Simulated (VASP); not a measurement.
# TbGa2O3 (P-3m1) in VASP: single point with PBE

Aim: the single point of TbGa2O3 with PBE.

Everything below comes from runs of VASP 6.6.1. Logs are shortened: lines on timing, memory, paths and dates and some standing lists are left out, and cuts for length are marked.

## 1. The cell of the first run

Symmetry: P-3m1, No. 164, trigonal system. The conventional cell has a = 3.999 Å, b = 3.999 Å, c = 6.348 Å, α = 90.00°, β = 90.00°, γ = 120.00°. Within 3.2 Å of Tb (site symmetry -3m) lie 8 O at 2.44 to 3.17 Å. Within 2.6 Å of Ga (site symmetry 3m) lie 4 O at 1.88 to 2.37 Å and 3 Ga at 2.53 Å. O (site symmetry 3m) has 1 Ga at 1.88 Å and 3 Tb at 2.44 Å within 2.5 Å. O (site symmetry -3m) has 6 Ga at 2.37 Å and 2 Tb at 3.17 Å within 3.2 Å.

The cell was built from a structure type or drawn by symmetry, and may not be a known phase.

## 2. Single point, PBE

INCAR

```
PREC = Accurate ; ENCUT = 600
EDIFF = 1E-6 ; ISMEAR = 0
SIGMA = 0.1 ; LREAL = F
LASPH = T ; NELM = 200
ALGO = Normal ; ISIF = 2
LWAVE = F ; LCHARG = F
GGA = PE ; NBANDS = 36
GGA_COMPAT = F ; LMAXMIX = 6
```

KPOINTS

```
Automatic mesh
0
Gamma
  6 6 4
```

POSCAR

```
TbGa2O3
1.0
    3.9990423750      0.0000000000      0.0000000000
   -1.9995211875      3.4632722875      0.0000000000
    0.0000000000      0.0000000000      6.3480879942
Tb Ga O
1 2 3
Direct
    0.0000000000      0.0000000000      0.0000000000
    0.6666666667      0.3333333333      0.4175650914
    0.3333333333      0.6666666667      0.5824349086
    0.6666666667      0.3333333333      0.1219718360
    0.3333333333      0.6666666667      0.8780281640
    0.0000000000      0.0000000000      0.5000000000
```

Potentials or basis: VASP PAW PBE potentials, release 64 (Tb_3, Ga_d, O), 4f in core.

Command:

```sh
$ cat potpaw_PBE.64/Tb_3/POTCAR potpaw_PBE.64/Ga_d/POTCAR potpaw_PBE.64/O/POTCAR > POTCAR
$ mpirun -np 1 vasp_std > vasp.out
```

OUTCAR:

```text
PREC = Accurate
   ENCUT = 600
   EDIFF = 1E-6
   ISMEAR = 0
   LREAL = F
   LASPH = T
   NELM = 200
   ISIF = 2
   GGA = PE

 ion  position               nearest neighbor table
   1  0.000  0.000  0.000-   4 2.44   5 2.44   5 2.44   4 2.44   4 2.44   5 2.44
   2  0.667  0.333  0.418-   4 1.88   6 2.37   6 2.37   6 2.37   3 2.53   3 2.53   3 2.53
   3  0.333  0.667  0.582-   5 1.88   6 2.37   6 2.37   6 2.37   2 2.53   2 2.53   2 2.53
   4  0.667  0.333  0.122-   2 1.88   1 2.44   1 2.44   1 2.44
   5  0.333  0.667  0.878-   3 1.88   1 2.44   1 2.44   1 2.44
   6  0.000  0.000  0.500-   2 2.37   3 2.37   3 2.37   2 2.37   2 2.37   3 2.37

  LATTYP: Found a hexagonal cell.
 ALAT       =     3.9990423750
 C/A-ratio  =     1.5874020325

  Lattice vectors:

 A1 = (   3.9990423750,   0.0000000000,   0.0000000000)
 A2 = (  -1.9995211875,   3.4632722875,   0.0000000000)
 A3 = (   0.0000000000,   0.0000000000,   6.3480879942)

Analysis of symmetry for initial positions (statically):
=====================================================================
 Subroutine PRICEL returns:
 Original cell was already a primitive cell.

 Routine SETGRP: Setting up the symmetry group for a
 hexagonal supercell.

 Subroutine GETGRP returns: Found 12 space group operations
 (whereof 12 operations were pure point group operations)
 out of a pool of 24 trial point group operations.

The static configuration has the point symmetry D_3d.

Analysis of symmetry for dynamics (positions and initial velocities):
=====================================================================
 Subroutine PRICEL returns:
 Original cell was already a primitive cell.

 Routine SETGRP: Setting up the symmetry group for a
 hexagonal supercell.

 Subroutine GETGRP returns: Found 12 space group operations
 (whereof 12 operations were pure point group operations)
 out of a pool of 24 trial point group operations.

The dynamic configuration has the point symmetry D_3d.

 Subroutine INISYM returns: Found 12 space group operations
 (whereof 12 operations are pure point group operations),
 and found     1 'primitive' translations

----------------------------------------------------------------------------------------

                                     Primitive cell

  volume of cell :      87.9196

[... 94 lines left out ...]
   NELM   =    200;   NELMIN=  2; NELMDL= -5     # of ELM steps
   EDIFF  = 0.1E-05   stopping-criterion for ELM
   LREAL  =      F    real-space projection
   EDIFFG = 0.1E-04   stopping-criterion for IOM
   NSW    =      0    number of steps for IOM
   IBRION =     -1    ionic relax: 0-MD 1-quasi-New 2-CG
   NFREE  =      0    steps in history (QN), initial steepest desc. (CG)
   ISIF   =      2    stress and relaxation
   ISYM   =      2    0-nonsym 1-usesym 2-fastsym
   POTIM  = 0.5000    time-step for ionic-motion
   TEBEG  =    0.0;   TEEND  =   0.0 temperature during run
   PSTRESS=    0.0 pullay stress
   NELECT =      53.0000    total number of electrons
   NUPDOWN=      -1.0000    fix difference up-down
   EMIN   =  10.00;   EMAX   =-10.00  energy-range for DOS
   EFERMI =   0.00;   METHOD = LEGACY
   ISMEAR =     0;   SIGMA  =   0.10  broadening in eV -4-tet -1-fermi 0-gaus
   EFERMI_NEDOS =   21; number of points for ismear=-14 and -15
   IALGO  =     38    algorithm
   IMIX   =      4    mixing-type and parameters
     AMIX     =   0.40;   BMIX     =  1.00
     AMIX_MAG =   1.60;   BMIX_MAG =  1.00
  volume/ion in A,a.u.               =      14.65        98.89
  Fermi-wavevector in a.u.,A,eV,Ry     =   1.382945  2.613387 26.021646  1.912537
  Thomas-Fermi vector in A             =   2.507589
   LORBIT       =      0    0 simple, 1 ext, 2 COOP (PROOUT), +10 PAW based schemes
   GGA     = PE    functional components
   LHFCALC =     F    Hartree Fock is set to
   AEXX    =    0.0000 exact exchange contribution
   IVDW    =     0    specifies the selected vdW correction
   LEPSILON=     F    determine dielectric tensor
   LRPA    =     F    only Hartree local field effects (RPA)
 non-spin polarized calculation
 Gauss-broadening in eV      SIGMA  =   0.10
  energy-cutoff  :      600.00
  volume of cell :       87.92
 maximum number of plane-waves:      2947
   NGX = 15   NGY = 15   NGZ = 25

 number of electron      53.0000004 magnetization

 Free energy of the ion-electron system (eV)
  ---------------------------------------------------
  ext. energy  EPLUGINS =         0.00000000
  ---------------------------------------------------
  free energy    TOTEN  =       -35.50181033 eV

  energy without entropy =      -35.47407141  energy(sigma->0) =      -35.48794087

 E-fermi :   5.2283     XC(G=0): -10.6793

 val. band max:        5.2262586265   @ k =   0.3333   0.1667   0.2500
 cond. band min:       5.2366390893   @ k =   0.3333   0.0000   0.5000
 fundamental gap:      0.0103804628
 Fermi energy:         5.2282671887

 k-point     1 :       0.0000    0.0000    0.0000
  band No.  band energies     occupation
      1     -18.8023      2.00000
      2     -18.2922      2.00000
      3     -18.2922      2.00000
      4     -14.5342      2.00000
      5     -13.6730      2.00000
      6     -13.6222      2.00000
[... 925 lines left out ...]
     35      10.7106      0.00000
     36      13.5933      0.00000

------------------------ aborting loop because EDIFF is reached ----------------------------------------

  FORCE on cell =-STRESS in cart. coord.  units (eV):
  Direction    XX          YY          ZZ          XY          YZ          ZX
  --------------------------------------------------------------------------------------
  -------------------------------------------------------------------------------------
  Total        0.0542939      0.0542939      0.3433726     -0.0000000      0.0000000      0.0000000
  in kB        0.9894098      0.9894098      6.2573520     -0.0000000      0.0000000      0.0000000
  external PRESSURE =       2.7453905 kB  Pullay stress =       0.0000000 kB

 VOLUME and BASIS-vectors are now :
 -----------------------------------------------------------------------------
  energy-cutoff  :      600.00
  volume of cell :       87.92
      direct lattice vectors                 reciprocal lattice vectors
     3.999042375  0.000000000  0.000000000     0.250059866  0.144372131  0.000000000
    -1.999521188  3.463272288  0.000000000     0.000000000  0.288744262  0.000000000
     0.000000000  0.000000000  6.348087994     0.000000000  0.000000000  0.157527747

 POSITION                                       TOTAL-FORCE (eV/Angst)
 -----------------------------------------------------------------------------------
      0.00000      0.00000      0.00000        -0.000000      0.000000      0.000000
      1.99952      1.15442      2.65074        -0.000000     -0.000000      0.047972
     -0.00000      2.30885      3.69735         0.000000      0.000000     -0.047972
      1.99952      1.15442      0.77429         0.000000      0.000000     -0.036636
     -0.00000      2.30885      5.57380        -0.000000     -0.000000      0.036636
      0.00000      0.00000      3.17404        -0.000000      0.000000      0.000000
 -----------------------------------------------------------------------------------
    total drift:                               -0.000000      0.000000      0.000000

  FREE ENERGIE OF THE ION-ELECTRON SYSTEM (eV)
  ---------------------------------------------------
  free  energy   TOTEN  =       -35.5018103305 eV

  energy  without entropy=      -35.4740714132  energy(sigma->0) =      -35.48794087
```

stdout:

```text
POSCAR found type information on POSCAR TbGaO
 POSCAR found :  3 types and       6 ions
 scaLAPACK will be used
 LDA part: xc-table for (Slater+PW92), standard interpolation
 POSCAR, INCAR and KPOINTS ok, starting setup
 FFT: planning ... GRIDC
 FFT: planning ... GRID_SOFT
 FFT: planning ... GRID
 WAVECAR not read
 entering main loop
```

It took 42 s on 1 thread of Intel Xeon 6975P-C (Granite Rapids), shared host; peak memory 0.27 GiB.

What came out:

| Property | Result |
| --- | --- |
| Free energy | -35.5018 eV |
| Pressure | 0.3 GPa |
| Largest force | 0.048 eV/Å |
| Band gap on the k mesh | zero (an odd number of electrons rules out a gap without spin polarisation) |

Forces on the atoms (eV/Å):
```
Tb   0.000  0.000  0.000
Ga   0.000  0.000  0.048
Ga   0.000  0.000 -0.048
O    0.000  0.000 -0.037
O    0.000  0.000  0.037
O    0.000  0.000  0.000
```

Levels at points of the mesh, in eV from the Fermi level:
| k point | band 23 | band 24 | band 25 | band 26 | band 27 | band 28 | band 29 | band 30 |
| --- | --- | --- | --- | --- | --- | --- | --- | --- |
| (0.00, 0.00, 0.00) | -4.44 | -3.41 | -3.36 | -3.36 | 1.68 | 1.69 | 1.69 | 2.27 |
| (0.50, 0.00, 0.00) | -4.10 | -3.95 | -3.38 | -2.40 | 0.25 | 1.66 | 1.89 | 2.90 |
| (0.00, 0.00, 0.50) | -3.98 | -3.60 | -3.60 | -3.46 | 1.39 | 1.85 | 1.85 | 2.38 |
| (0.50, 0.00, 0.50) | -4.13 | -4.07 | -3.59 | -2.44 | 0.28 | 1.96 | 2.42 | 2.81 |

Caveat: spin-orbit coupling is left out, which moves the levels of the heavy elements; the 4f electrons are frozen in the core, so they carry no moment and show no levels; an odd number of electrons without spin polarisation forces a metal; a magnetic or distorted state may lie lower; the run has no spin polarisation. Spin polarisation is off, so any magnetic state and its effect on volume and gap are missing.
